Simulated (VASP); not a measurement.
## Se: single point with r2SCAN

The system is Se.

```
CELL_PARAMETERS angstrom
4.48068 0.00000 0.00000
-2.24034 3.88038 0.00000
0.00000 0.00000 5.00711
ATOMIC_POSITIONS crystal
Se 0.21721 0.00000 0.33333
Se 0.00000 0.21721 0.66667
Se 0.78279 0.78279 0.00000
```

This cell differs from its parent crystal: in-plane strain -0.005.

```yaml
Program: VASP 6.6.1
Task: single point
Functional: r2SCAN
Potentials_or_basis: VASP PAW PBE potentials, release 64 (Se)
Cutoff: 550 eV
k_mesh: 6 × 6 × 4
Occupations: gaussian, width 0.01 eV
Spin: no spin polarisation
Dipole_correction: no
Further_INCAR_settings: ALGO = Normal; EDIFF = 1e-06; NBANDS = 16
```

The pressure is 0.2 GPa and the largest force is 0.066 eV/Å. The band gap on the k mesh is 1.26 eV (least direct gap 1.51 eV).

Forces in eV/Å, atoms in the order of the input:
```
Se   0.066  0.000  0.000
Se  -0.033  0.057  0.000
Se  -0.033 -0.057  0.000
```

Stress tensor (GPa, compression positive):
```
0.23 0.00 0.00
0.00 0.23 0.00
0.00 0.00 0.09
```

Levels at points of the mesh, in eV from the valence-band top:
```
           k point  band 6  band 7  band 8  band 9  band 10  band 11  band 12  band 13
(0.00, 0.00, 0.00)   -3.66   -2.07   -2.07   -0.40     2.24     2.24     2.61     6.48
(0.50, 0.00, 0.00)   -3.30   -2.77   -1.87   -0.98     2.30     2.77     4.26     6.01
(0.00, 0.00, 0.50)   -3.47   -1.45   -1.45   -1.11     1.52     1.66     1.66     6.95
(0.50, 0.00, 0.50)   -4.23   -1.68   -1.27    0.00     1.77     2.93     3.28     6.71
```

Wall time 3.7 min on 1 thread of Intel Xeon 8481C (shared host), peak memory 0.23 GiB.

Caveat: the cell differs from its parent crystal (in-plane strain -0.005); the PAW data sets were made with another functional, which shifts forces and pressure a little. A k mesh can miss the band edges.
